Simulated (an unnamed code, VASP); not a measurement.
## One calculation of TiH3Br, two programs

```
Ti H Br
1.0
     2.49462    1.44027    2.44629
    -2.49462    1.44027    2.44629
     0.00000   -2.88054    2.44629
Ti H Br
1 3 1
Direct
  0.00000 0.00000 0.00000
  0.50000 0.99968 0.00032
  0.00032 0.50000 0.99968
  0.99968 0.00032 0.50000
  0.50000 0.50000 0.50000
```

Change from the starting cell: species swapped into the NaNO3 type (R32, No. 155).

Alike in both runs: functional PBE; k mesh 6 × 6 × 6; occupations gaussian, width 0.1 eV; collinear spin.

The unnamed code relaxed the structure, and its values are those at the end. VASP's run is a single point on that final structure, the one shown.

|  | VASP | unnamed code |
| --- | --- | --- |
| version | VASP 6.6.1 | unnamed code |
| potentials or method | VASP PAW PBE potentials, release 64 (Ti_sv, H, Br), cutoff 520 eV | scalar-relativistic, plane waves, PAW |
| valence electrons in the cell | 22 | 22 |

|  | VASP | unnamed code | unnamed code less VASP |
| --- | --- | --- | --- |
| gap on the k mesh at the Fermi level (eV) | none | none | - |
| pressure (GPa) | 0.0 | 0.0 | +0.03 |
| net moment per atom (μB) | 0.00 | 0.00 | 0.000 |

A gap of «none» marks a metal or a gap that the smearing closes. With one functional, cell and mesh, what is left measures potentials, basis and numerics. The unnamed code's warnings: seeded moment not kept.

Run times:

|  | unnamed code | VASP |
| --- | --- | --- |
| wall time | 140 s | not given |
| run on | 1 thread | 1 core |
| processor | Intel Xeon Platinum 8488C (Sapphire Rapids) | AMD EPYC 9R45 (Zen 5) |
| launch command | `dft run input.yaml --threads 1 --pin off --max-ram 2560MiB --backend cpu --events-out ev --progress --plain --runs-dir out` | `mpirun -np 1 vasp_std > vasp.out` |

Each time is that of a single run on a host shared with other jobs, which can slow it. The unnamed code's time covers its whole relaxation, of 12 steps. The unnamed code was a development build.
